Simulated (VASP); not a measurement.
A run of VASP 6.6.1 is set up as follows.

INCAR

```
PREC = Accurate
ENCUT = 520
EDIFF = 1E-6
ISMEAR = 0
SIGMA = 0.1
LREAL = False
LASPH = True
NELM = 80
ALGO = Normal
ISIF = 2
LWAVE = False
LCHARG = False
GGA = PE
NBANDS = 30
```

File KPOINTS:

```
Automatic mesh
0
Gamma
  4 4 4
```

Contents of POSCAR:

```
Nd3H
1.0
   -3.0432876200      3.0432876200      3.0432876200
    3.0432876200     -3.0432876200      3.0432876200
    3.0432876200      3.0432876200     -3.0432876200
Nd H
3 1
Direct
    0.0000000000      0.5000000000      0.5000000000
    0.5000000000      0.0000000000      0.5000000000
    0.5000000000      0.5000000000      0.0000000000
    0.0000000000      0.0000000000      0.0000000000
```

Potentials or basis: VASP PAW PBE potentials, release 64 (Nd, H).

Command:

```bash
$ cat potpaw_PBE.64/Nd/POTCAR potpaw_PBE.64/H/POTCAR > POTCAR
$ mpirun -np 1 vasp_std > vasp.out
```

Problem. Predict the pressure.

Solution. -10.6 GPa.

Caveat: the k points lie up to 0.36 Å⁻¹ apart; spin-orbit coupling is left out, which moves the levels of the heavy elements; without U or exact exchange the f levels are misplaced, which can close gaps and shift moments and volumes. Spin polarisation is off, so any magnetic state and its effect on volume and gap are missing.

Run time: the PBE single point behind this (4 atoms in its input) took 3.2 min (wall time) on one MPI rank of Intel Xeon Platinum 8375C (Ice Lake). The host was shared with other jobs, which can slow a run.
